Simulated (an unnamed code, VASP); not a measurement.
Zn in VASP and in the unnamed code

The input INCAR:

```
SYSTEM = Zn
  PREC = Accurate
  ENCUT = 550
  EDIFF = 1E-7
  ISMEAR = -1
  SIGMA = 0.15
  LREAL = .FALSE.
  LASPH = .TRUE.
  NELM = 300
  ALGO = All
  ISIF = 3
  LWAVE = .FALSE.
  LCHARG = .FALSE.
  GGA = PE
  IBRION = 2
  NSW = 80
  EDIFFG = -0.001
  GGA_COMPAT = .FALSE.
  NELMIN = 4
  ISEARCH = 1
  KPAR = 4
```

The input KPOINTS:

```
regular mesh
0
G
  18 18 8
  0 0 0
```

The input POSCAR:

```
Zn
1.0
    2.6333229262      0.0000000000      0.0000000000
   -1.3166614631      2.2805245505      0.0000000000
    0.0000000000      0.0000000000      5.1082450315
Zn
2
Direct
    0.3333333333      0.6666666667      0.2500000000
    0.6666666667      0.3333333333      0.7500000000
```

Input for the unnamed code:

```yaml
crystal:
  lattice:
    - [2.6333229262, 0.0, 0.0]
    - [-1.3166614631, 2.2805245505, 0.0]
    - [0.0, 0.0, 5.1082450315]
  atoms:
    - { symbol: Zn, position: [0.3333333333, 0.6666666667, 0.25] }
    - { symbol: Zn, position: [0.6666666667, 0.3333333333, 0.75] }
basis:
  ecutwfc: 420
kpoints:
  mp_grid: { grid: [18, 18, 8] }
hamiltonian:
  xc: pbe
scf:
  occupations: { method: fermi_dirac, width: 0.15 }
output:
  forces: true
  stress: true
  eigenvalues: true
relax:
  adjacent_minimum: "off"
  f_tol: 0.001
  max_steps: 60
  cell: { stress_tol: 0.01 }
```

Alike in both runs: task relaxation of cell and atoms; functional PBE; k mesh 18 × 18 × 8; occupations fermi-dirac, width 0.15 eV; no spin polarisation.

|  | VASP | unnamed code |
| --- | --- | --- |
| version | VASP 6.6.1 | unnamed code |
| potentials or method | VASP PAW PBE potentials, release 64 (Zn) | scalar-relativistic, plane waves, PAW |
| plane-wave cutoff (eV) | 550 | 420 |
| valence electrons in the cell | 24 | 24 |

|  | VASP | unnamed code | unnamed code less VASP |
| --- | --- | --- | --- |
| gap on the k mesh at the Fermi level, each at its own relaxed structure (eV) | none | none | - |
| relaxed volume (Å³/atom) | 15.35 | 15.30 | -0.049 |
| relaxed length of the cell vector where the two differ most in proportion (Å) | 2.647 | 2.641 | -0.0061 |

A gap of «none» marks a metal or a gap that the smearing closes.

Run times:

- unnamed code: 23 s of wall time on 1 thread (processor not recorded), started by `dft run input.yaml --threads 1 --pin off --max-ram 2560MiB --backend cpu --events-out ev --progress --plain --runs-dir out`.

Each run was timed once on a shared host, so it is rough. The unnamed code's time covers its whole relaxation, of 6 steps. The unnamed code was a development build.
